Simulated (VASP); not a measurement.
Write the native input for VASP 6.6.1 that does the following.

```
Task                   : single point
Functional             : PBEsol
Dispersion             : D3(BJ)
Potentials or basis    : VASP PAW PBE potentials, release 64 (Ti_sv, H)
Cutoff                 : 520 eV
k mesh                 : 2 × 2 × 2
Occupations            : fermi-dirac, width 0.1 eV
Spin                   : no spin polarisation
Dipole correction      : no
Further INCAR settings : ALGO = Normal; EDIFF = 1e-06; NBANDS = 34
```

The structure of Ti2H lies in POSCAR:

```
Ti2H
1.0
    4.2292000000      0.0000000000      0.0000000000
    0.0000000000      4.2292000000      0.0000000000
    0.0000000000      0.0000000000      4.2292000000
Ti H
4 2
Direct
    0.2482348908      0.7520698950      0.2504769223
    0.7485472430      0.2529984394      0.2468731675
    0.2495289889      0.2485756171      0.7497477064
    0.7468502317      0.7503790315      0.7485044453
   -0.0029130805      0.0068223305     -0.0080334342
    0.4936898231      0.5016684006      0.4989558309
```

The input as run:

INCAR

```
ALGO     = Normal         # electronic algorithm
EDIFF    = 1E-6           # SCF threshold, eV
ENCUT    = 520            # plane-wave cutoff, eV
GGA      = PS             # functional
ISIF     = 2              # what is computed and relaxed
ISMEAR   = -1             # smearing method
IVDW     = 12             # dispersion correction
LASPH    = True           # aspherical terms in the spheres
LCHARG   = False          # write CHGCAR
LREAL    = False          # projectors in reciprocal space
LWAVE    = False          # write WAVECAR
NBANDS   = 34             # bands
NELM     = 60             # most SCF steps
PREC     = Accurate       # precision mode
SIGMA    = 0.1            # smearing width, eV
```

KPOINTS

```
k-points
0
Gamma
  2 2 2
```

Potentials or basis: VASP PAW PBE potentials, release 64 (Ti_sv, H).

Command:

```console
$ cat potpaw_PBE.64/Ti_sv/POTCAR potpaw_PBE.64/H/POTCAR > POTCAR
$ mpirun -np 1 vasp_std > vasp.out
```

It gave:

```json
{
  "Pressure": "-7.3 GPa",
  "Largest force": "0.284 eV/Å",
  "Band gap on the k mesh": "zero (band 25 reaches 8.27 eV, above the bottom of band 26 at 7.30 eV)",
  "Dispersion energy per atom": "-0.410 eV"
}
```

Caveat: the k points lie up to 0.74 Å⁻¹ apart; three body term missing; the PAW data sets were made with another functional, which shifts forces and pressure a little; pairwise dispersion overbinds metals, which lowers pressure and volume.

Run time: 17 s on 1 thread of AMD EPYC 9R14 (Zen 4) (shared host), peak memory 0.15 GiB.
